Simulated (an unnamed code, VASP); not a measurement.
ZnS: VASP beside the unnamed code

```
Zn S
1.0
     0.07719    2.69410    2.69410
     2.69410    0.07719    2.69410
     2.77128    2.77128    0.00000
Zn S
1 1
Direct
  0.24491 0.24491 0.25509
  0.00509 0.00509 0.99491
```

Change from the starting cell: shear_xy strain +5.7%.

Alike in both runs: task single point; functional HSE06; k mesh 6 × 6 × 6; no spin polarisation.

|  | VASP | unnamed code |
| --- | --- | --- |
| version | VASP 6.6.1 | unnamed code |
| potentials or method | VASP PAW PBE potentials, release 64 (Zn, S) | plane waves, PAW |
| plane-wave cutoff (eV) | 520 | 420 |
| occupations | gaussian, width 0.01 eV | fixed |
| valence electrons in the cell | 18 | 18 |

```tsv
	VASP	unnamed code	unnamed code less VASP
gap on the k mesh at the Fermi level (eV)	3.14	3.16	+0.011
pressure (GPa)	1.6	1.6	+0.01
traceless stress, the component that is largest in VASP (GPa)	-2.85	-2.84	+0.005
rms of the force components (eV/Å)	0.008	0.008	+0.0001
```

Atom by atom the forces differ by 0.000 eV/Å (rms over components). The unnamed code's warnings: stress exchange threshold loose, stress scf threshold loose.

How long it took:

|  | VASP | unnamed code |
| --- | --- | --- |
| wall time | not given | 77 s |
| run on | 2 cores (one MPI rank each) | 4 threads |
| processor | Intel Xeon 6975P-C (Granite Rapids) | Intel Xeon at 2.5 GHz (Skylake/Cascade Lake) |
| launch command | `mpirun -np 2 vasp_std > vasp.out` | `dft run input.yaml --threads 4 --pin off --max-ram 5529MiB --backend cpu --events-out ev --progress --plain --runs-dir out` |

Each run was timed once on a shared host, so it is rough. A run may also have computed things that aren't shown. The unnamed code was a development build. These times show the scale of the cost.
